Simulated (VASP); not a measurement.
# CoSn (P6/mmm) in VASP: single point with PBE

Aim: the single point of CoSn with PBE.

All numbers are computed with VASP 6.6.1; they aren't measurements. Logs are shortened: lines on timing, memory, paths and dates and some standing lists are left out, and cuts for length are marked.

## Step 1: The cell of the first run

The structure is hexagonal, space group P6/mmm (No. 191). The conventional cell has a = 5.296 Å, b = 5.296 Å, c = 4.230 Å, α = 90.00°, β = 90.00°, γ = 120.00°. Co (site symmetry mmm) has 6 Sn at 2.61 to 2.65 Å and 4 Co at 2.65 Å within 3.4 Å. Sn (site symmetry -6m2) has 6 Co at 2.61 Å and 3 Sn at 3.06 Å within 3.4 Å. Within 3.5 Å of Sn (site symmetry 6/mmm) lie 6 Co at 2.65 Å.

## Step 2: Single point, PBE

POSCAR reads:

```
CoSn
1.0
    5.2957053767      0.0000000000      0.0000000000
   -2.6478526883      4.5862153872      0.0000000000
    0.0000000000      0.0000000000      4.2297922293
Co Sn
3 3
Direct
    0.0000000000      0.5000000000      0.0000000000
    0.5000000000      0.5000000000      0.0000000000
    0.5000000000      0.0000000000      0.0000000000
    0.6666666667      0.3333333333      0.5000000000
    0.3333333333      0.6666666667      0.5000000000
    0.0000000000      0.0000000000      0.0000000000
```

INCAR.step1 reads:

```
SYSTEM = CoSn
ALGO = Fast
EDIFF = 1E-6
ENCUT = 520
GGA = PE
ISIF = 2
ISMEAR = 0
LASPH = .True.
LCHARG = .True.
LMAXMIX = 4
LREAL = .False.
LWAVE = .False.
NBANDS = 44
NELM = 80
PREC = Accurate
SIGMA = 0.1
```

KPOINTS.step1 reads:

```
k-points
0
Gamma
  9 9 8
  0 0 0
```

INCAR.step2 reads:

```
SYSTEM = CoSn
ALGO = Fast
EDIFF = 1E-6
ENCUT = 520
GGA = PE
ICHARG = 11
ISIF = 2
ISMEAR = -5
LASPH = .True.
LCHARG = .False.
LMAXMIX = 4
LORBIT = 10
LREAL = .False.
LWAVE = .False.
NBANDS = 44
NEDOS = 2001
NELM = 80
PREC = Accurate
SIGMA = 0.1
```

KPOINTS.step2 reads:

```
k-points
0
Gamma
  14 14 12
  0 0 0
```

Potentials or basis: VASP PAW PBE potentials, release 64 (Co, Sn_d).

Command:

```bash
$ cat potpaw_PBE.64/Co/POTCAR potpaw_PBE.64/Sn_d/POTCAR > POTCAR
$ cp INCAR.step1 INCAR
$ cp KPOINTS.step1 KPOINTS
$ mpirun -np 1 vasp_std > vasp.out
$ cp INCAR.step2 INCAR
$ cp KPOINTS.step2 KPOINTS
$ mpirun -np 1 vasp_std > vasp.out
```

OUTCAR:

```text
SYSTEM = CoSn
   EDIFF = 1E-6
   ENCUT = 520
   GGA = PE
   ICHARG = 11
   ISIF = 2
   ISMEAR = -5
   LASPH = .True.
   LORBIT = 10
   LREAL = .False.
   NELM = 80
   PREC = Accurate

 ion  position               nearest neighbor table
   1  0.000  0.500  0.000-   4 2.61   5 2.61   4 2.61   5 2.61   6 2.65   6 2.65   2 2.65   2 2.65
                             3 2.65   3 2.65
   2  0.500  0.500  0.000-   4 2.61   5 2.61   4 2.61   5 2.61   3 2.65   3 2.65   1 2.65   1 2.65
                             6 2.65   6 2.65
   3  0.500  0.000  0.000-   4 2.61   5 2.61   4 2.61   5 2.61   2 2.65   2 2.65   6 2.65   6 2.65
                             1 2.65   1 2.65
   4  0.667  0.333  0.500-   3 2.61   3 2.61   1 2.61   1 2.61   2 2.61   2 2.61   5 3.06   5 3.06
                             5 3.06   6 3.72   6 3.72   6 3.72   6 3.72   6 3.72   6 3.72
   5  0.333  0.667  0.500-   3 2.61   3 2.61   1 2.61   1 2.61   2 2.61   2 2.61   4 3.06   4 3.06
                             4 3.06   6 3.72   6 3.72   6 3.72   6 3.72   6 3.72   6 3.72
   6  0.000  0.000  0.000-   1 2.65   1 2.65   3 2.65   3 2.65   2 2.65   2 2.65   5 3.72   4 3.72
                             5 3.72   4 3.72   4 3.72   4 3.72   5 3.72   5 3.72   4 3.72   5 3.72

  LATTYP: Found a hexagonal cell.
 ALAT       =     5.2957053767
 C/A-ratio  =     0.7987212143

  Lattice vectors:

 A1 = (   5.2957053767,   0.0000000000,   0.0000000000)
 A2 = (  -2.6478526883,   4.5862153872,   0.0000000000)
 A3 = (   0.0000000000,   0.0000000000,   4.2297922293)

Analysis of symmetry for initial positions (statically):
=====================================================================
 Subroutine PRICEL returns:
 Original cell was already a primitive cell.

 Routine SETGRP: Setting up the symmetry group for a
 hexagonal supercell.

 Subroutine GETGRP returns: Found 24 space group operations
 (whereof 24 operations were pure point group operations)
 out of a pool of 24 trial point group operations.

The static configuration has the point symmetry D_6h.

Analysis of symmetry for dynamics (positions and initial velocities):
=====================================================================
 Subroutine PRICEL returns:
 Original cell was already a primitive cell.

 Routine SETGRP: Setting up the symmetry group for a
 hexagonal supercell.

 Subroutine GETGRP returns: Found 24 space group operations
 (whereof 24 operations were pure point group operations)
 out of a pool of 24 trial point group operations.

The dynamic configuration has the point symmetry D_6h.

 Subroutine INISYM returns: Found 24 space group operations
 (whereof 24 operations are pure point group operations),
 and found     1 'primitive' translations

----------------------------------------------------------------------------------------

                                     Primitive cell

  volume of cell :     102.7300

  direct lattice vectors                    reciprocal lattice vectors
     5.295705377  0.000000000  0.000000000     0.188832257  0.109022355  0.000000000
    -2.647852688  4.586215387  0.000000000     0.000000000  0.218044709  0.000000000
     0.000000000  0.000000000  4.229792229     0.000000000  0.000000000  0.236418232

  length of vectors
     5.295705377  5.295705377  4.229792229     0.218044709  0.218044709  0.236418232

  position of ions in fractional coordinates (direct lattice)
     0.000000000  0.500000000  0.000000000
     0.500000000  0.500000000  0.000000000
     0.500000000  0.000000000  0.000000000
     0.666666667  0.333333333  0.500000000
     0.333333333  0.666666667  0.500000000
     0.000000000  0.000000000  0.000000000

  ion indices of the primitive-cell ions
   primitive index   ion index
                 1           1
                 2           2
                 3           3
                 4           4
                 5           5
                 6           6

----------------------------------------------------------------------------------------

 KPOINTS: k-points

Automatic generation of k-mesh.
 Grid dimensions read from file:
 generate k-points for:   14   14   12

 Generating k-lattice:

  Cartesian coordinates                     Fractional coordinates (reciprocal lattice)
     0.013488018  0.007787311  0.000000000     0.071428571  0.000000000  0.000000000
     0.000000000  0.015574622  0.000000000     0.000000000  0.071428571  0.000000000
     0.000000000  0.000000000  0.019701519     0.000000000  0.000000000  0.083333333

  Length of vectors
     0.015574622  0.015574622  0.019701519

  Shift w.r.t. Gamma in fractional coordinates (k-lattice)
     0.000000000  0.000000000  0.000000000

 TETIRR: Found   2436 inequivalent tetrahedra from    14112

 Subroutine IBZKPT returns following result:
 ===========================================

 Found    168 irreducible k-points:

 Following reciprocal coordinates:
            Coordinates               Weight
  0.000000  0.000000  0.000000      1.000000
  0.071429  0.000000  0.000000      6.000000
  0.142857  0.000000  0.000000      6.000000
  0.214286  0.000000  0.000000      6.000000
  0.285714  0.000000  0.000000      6.000000
  0.357143  0.000000  0.000000      6.000000
[... 16 lines left out ...]
  0.285714  0.285714  0.000000      6.000000
  0.357143  0.285714  0.000000      6.000000
 [... further k-points ...]
   k-points           NKPTS =    168   k-points in BZ     NKDIM =    168   number of bands    NBANDS=     44
   number of dos      NEDOS =   2001   number of ions     NIONS =      6
   total plane-waves  NPLWV =  51200
   dimension x,y,z NGX =    40 NGY =   40 NGZ =   32
   dimension x,y,z NGXF=    80 NGYF=   80 NGZF=   64
   ions per type =               3   3
   NGX,Y,Z   is equivalent  to a cutoff of  12.56, 12.56, 12.58 a.u.
   NGXF,Y,Z  is equivalent  to a cutoff of  25.11, 25.11, 25.15 a.u.
 SYSTEM =  CoSn
   PREC   = accura    normal or accurate (medium, high low for compatibility)
   ISTART =      0    job   : 0-new  1-cont  2-samecut
   ICHARG =     11    charge: 1-file 2-atom 10-const
   ISPIN  =      1    spin polarized calculation?
   LNONCOLLINEAR =      F non collinear calculations
   LSORBIT =      F    spin-orbit coupling
   LASPH  =      T    aspherical Exc in radial PAW
   ENCUT  =  520.0 eV  38.22 Ry    6.18 a.u.   9.85  9.85  7.86*2*pi/ulx,y,z
   NELM   =     80;   NELMIN=  2; NELMDL=  0     # of ELM steps
   EDIFF  = 0.1E-05   stopping-criterion for ELM
   LREAL  =      F    real-space projection
   EDIFFG = 0.1E-04   stopping-criterion for IOM
   NSW    =      0    number of steps for IOM
   IBRION =     -1    ionic relax: 0-MD 1-quasi-New 2-CG
   NFREE  =      0    steps in history (QN), initial steepest desc. (CG)
   ISIF   =      2    stress and relaxation
   ISYM   =      2    0-nonsym 1-usesym 2-fastsym
   POTIM  = 0.5000    time-step for ionic-motion
   TEBEG  =    0.0;   TEEND  =   0.0 temperature during run
   PSTRESS=    0.0 pullay stress
   NELECT =      69.0000    total number of electrons
   NUPDOWN=      -1.0000    fix difference up-down
   EMIN   =  10.00;   EMAX   =-10.00  energy-range for DOS
   EFERMI =   0.00;   METHOD = LEGACY
   ISMEAR =    -5;   SIGMA  =   0.10  broadening in eV -4-tet -1-fermi 0-gaus
   EFERMI_NEDOS =   21; number of points for ismear=-14 and -15
   IALGO  =     68    algorithm
   IMIX   =      4    mixing-type and parameters
     AMIX     =   0.40;   BMIX     =  1.00
     AMIX_MAG =   1.60;   BMIX_MAG =  1.00
  volume/ion in A,a.u.               =      17.12       115.54
  Fermi-wavevector in a.u.,A,eV,Ry     =   1.433702  2.709303 27.966778  2.055500
  Thomas-Fermi vector in A             =   2.553191
   LORBIT       =     10    0 simple, 1 ext, 2 COOP (PROOUT), +10 PAW based schemes
   GGA     = PE    functional components
   LHFCALC =     F    Hartree Fock is set to
   AEXX    =    0.0000 exact exchange contribution
   IVDW    =     0    specifies the selected vdW correction
   LEPSILON=     F    determine dielectric tensor
   LRPA    =     F    only Hartree local field effects (RPA)
 non-spin polarized calculation
 RMM-DIIS sequential band-by-band and
 Fermi weights with tetrahedron method with Bloechl corrections
  energy-cutoff  :      520.00
  volume of cell :      102.73
 maximum number of plane-waves:      2794
 NGX is ok and might be reduce to    40

 number of electron      69.0000014 magnetization

 Free energy of the ion-electron system (eV)
  ---------------------------------------------------
  ext. energy  EPLUGINS =         0.00000000
  ---------------------------------------------------
  free energy    TOTEN  =       -33.24263490 eV

  energy without entropy =      -33.24263490  energy(sigma->0) =      -33.24263490

 E-fermi :   9.7796     XC(G=0): -11.7065

 val. band max:        9.7826996975   @ k =   0.1429   0.1429   0.0000
 cond. band min:       9.7646424620   @ k =   0.3571   0.2857   0.2500
 fundamental gap:     -0.0180572355
 Fermi energy:         9.7795871717

 k-point     1 :       0.0000    0.0000    0.0000
  band No.  band energies     occupation
      1     -11.7552      2.00000
      2     -11.6428      2.00000
      3     -11.6427      2.00000
      4     -11.6104      2.00000
      5     -11.6104      2.00000
      6     -11.5122      2.00000
[... 36 lines left out ...]
     43      15.6315      0.00000
     44      16.3136      0.00000

 k-point     2 :       0.0714    0.0000    0.0000
  band No.  band energies     occupation
      1     -11.7548      2.00000
      2     -11.6431      2.00000
      3     -11.6428      2.00000
      4     -11.6148      2.00000
      5     -11.6127      2.00000
      6     -11.5202      2.00000
[... 1026 lines left out ...]
 k-point    24 :       0.3571    0.2857    0.0000
  band No.  band energies     occupation
      1     -11.7484      2.00000
      2     -11.6984      2.00000
      3     -11.6431      2.00000
      4     -11.6408      2.00000
      5     -11.6015      2.00000
      6     -11.5830      2.00000
[... 36 lines left out ...]
     43      15.9569      0.00000
     44      16.1369      0.00000

 [... further k-points ...]
[... 5 lines left out ...]
  --------------------------------------------------------------------------------------
  -------------------------------------------------------------------------------------
  Total        0.2677014      0.2677014      0.3033625      0.0000000      0.0000000      0.0000000
  in kB        4.1750708      4.1750708      4.7312424      0.0000000      0.0000000      0.0000000
  external PRESSURE =       4.3604613 kB  Pullay stress =       0.0000000 kB

 VOLUME and BASIS-vectors are now :
 -----------------------------------------------------------------------------
  energy-cutoff  :      520.00
  volume of cell :      102.73
      direct lattice vectors                 reciprocal lattice vectors
     5.295705377  0.000000000  0.000000000     0.188832257  0.109022355  0.000000000
    -2.647852688  4.586215387  0.000000000     0.000000000  0.218044709  0.000000000
     0.000000000  0.000000000  4.229792229     0.000000000  0.000000000  0.236418232

 POSITION                                       TOTAL-FORCE (eV/Angst)
 -----------------------------------------------------------------------------------
     -1.32393      2.29311      0.00000         0.000000      0.000000      0.000000
      1.32393      2.29311      0.00000         0.000000      0.000000      0.000000
      2.64785      0.00000      0.00000         0.000000      0.000000      0.000000
      2.64785      1.52874      2.11490        -0.000000      0.000000      0.000000
     -0.00000      3.05748      2.11490         0.000000      0.000000     -0.000000
      0.00000      0.00000      0.00000         0.000000      0.000000      0.000000
 -----------------------------------------------------------------------------------
    total drift:                               -0.000000      0.000000     -0.000000

  FREE ENERGIE OF THE ION-ELECTRON SYSTEM (eV)
  ---------------------------------------------------
  free  energy   TOTEN  =       -33.2426348967 eV

  energy  without entropy=      -33.2426348967  energy(sigma->0) =      -33.24263490

 total charge

# of ion       s       p       d       tot
------------------------------------------
    1        0.394   0.450   7.467   8.311
    2        0.394   0.450   7.467   8.311
    3        0.394   0.450   7.467   8.311
    4        1.129   1.239  10.063  12.431
    5        1.129   1.239  10.063  12.431
    6        1.162   1.094  10.035  12.292
--------------------------------------------------
tot          4.603   4.922  52.563  62.088
```

Wall time 24 min (1 thread of Oxide Virtual Turin-like, shared host); peak memory 0.6 GiB.

Results:

- Valence electrons inside the program's atomic spheres: Co 8.31; Sn 12.43, 12.29 (each value once)

Caveat: spin-orbit coupling is left out, which moves the levels of the heavy elements; the run has no spin polarisation.
